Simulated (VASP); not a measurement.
Crystal: Rh.

```xyz
2
Lattice="2.7310 0.0000 0.0000 -1.3655 2.3651 0.0000 0.0000 0.0000 4.4285" Properties=species:S:1:pos:R:3 pbc="T T T"
Rh    1.3655    0.7884    3.3214
Rh    0.0000    1.5767    1.1071
```

This isn't the form of Rh at room conditions, which is fcc.

* Program: VASP 6.6.1
* Task: relaxation of cell and atoms
* Functional: LDA
* Potentials or basis: VASP PAW LDA potentials, release 64 (Rh_pv)
* Cutoff: 500 eV
* k mesh: 9 × 9 × 4
* Occupations: gaussian, width 0.1 eV
* Spin: no spin polarisation

At the start: pressure -19.2 GPa; volume 14.30 Å³/atom.

Q: Where does the relaxation end?

A: Over 5 steps the energy falls by 65.5 meV/atom and the volume is 13.28 Å³/atom (-7.1 %); space group P6_3/mmc (No. 194, to 0.1 Å) before and after.

The path:
| step | energy change (eV) | largest force (eV/Å) | pressure (GPa) | volume (Å³) |
| --- | --- | --- | --- | --- |
| 1 | 0.0000 | 0.0000 | -19.17 | 28.60 |
| 2 | 0.9474 | 0.0000 | 92.69 | 22.09 |
| 3 | -0.1304 | 0.0000 | -1.55 | 26.70 |
| 4 | -0.1310 | 0.0000 | -0.40 | 26.61 |
| 5 | -0.1310 | 0.0000 | 0.06 | 26.57 |

Final structure:
```
Rh
1.0
     2.66605    0.00000    0.00000
    -1.33303    2.30887    0.00000
     0.00000    0.00000    4.31613
Rh
2
Direct
  0.66667 0.33333 0.75000
  0.33333 0.66667 0.25000
```

Timing: the LDA cell relaxation behind this (2 atoms in its input) needed 46 s on one MPI rank of Intel Xeon 8481C. Launch command: `mpirun -np 1 vasp_std > vasp.out`. The host was shared, so the time is rough.
